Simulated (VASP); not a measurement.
The system is AlN.

```
CELL_PARAMETERS angstrom
3.12989 0.00000 -0.46948
-1.56494 2.71056 0.23474
-0.75254 0.00000 5.01696
ATOMIC_POSITIONS crystal
Al 0.33333 0.66667 0.00173
Al 0.66667 0.33333 0.50173
N 0.33333 0.66667 0.38327
N 0.66667 0.33333 0.88327
```

This cell differs from its parent crystal: engineering shear strain xz -0.3000, normal strain along z +0.0000.

```yaml
Program: VASP 6.6.1
Task: relaxation of the atoms
Functional: PBE
Potentials_or_basis: VASP PAW PBE potentials, release 64 (Al, N)
Cutoff: 520 eV
k_mesh: 9 × 9 × 6
Occupations: gaussian, width 0.05 eV
Spin: no spin polarisation
```

At the start: pressure 6.6 GPa; volume 10.40 Å³/atom.

Where does the relaxation end?

Over 10 steps the energy falls by 60.6 meV/atom at a fixed cell; space group Cc (No. 9, to 0.1 Å) before and after.

The path:
| step | energy change (eV) | largest force (eV/Å) | pressure (GPa) |
| --- | --- | --- | --- |
| 1 | 0.0000 | 2.2415 | 6.60 |
| 2 | -0.1133 | 1.5199 | 2.29 |
| 3 | -0.2267 | 0.4097 | 2.69 |
| 4 | -0.2374 | 0.1574 | 2.04 |
| 5 | -0.2374 | 0.1566 | 2.04 |
| 6 | -0.2393 | 0.0845 | 1.88 |
| 7 | -0.2401 | 0.1372 | 1.70 |
| 8 | -0.2415 | 0.0776 | 1.70 |
| 9 | -0.2422 | 0.0357 | 1.71 |
| 10 | -0.2423 | 0.0088 | 1.80 |

Final structure:
```yaml
crystal:
  lattice:
    - [3.12989, 0.00000, -0.46948]
    - [-1.56494, 2.71056, 0.23474]
    - [-0.75254, 0.00000, 5.01696]
  atoms:
    - { symbol: Al, position: [0.35036, 0.66498, 0.00799] }
    - { symbol: Al, position: [0.68538, 0.33502, 0.50799] }
    - { symbol: N, position: [0.32670, 0.68913, 0.37701] }
    - { symbol: N, position: [0.63756, 0.31087, 0.87701] }
```

Caveat: the cell differs from its parent crystal (engineering shear strain xz -0.3000, normal strain along z +0.0000).

The PBE relaxation behind this (4 atoms in its input) took 1.7 min of wall time on one MPI rank of Intel Xeon 6975P-C (Granite Rapids). Command: `mpirun -np 1 vasp_std > vasp.out`. The host was shared with other jobs, which can slow a run.
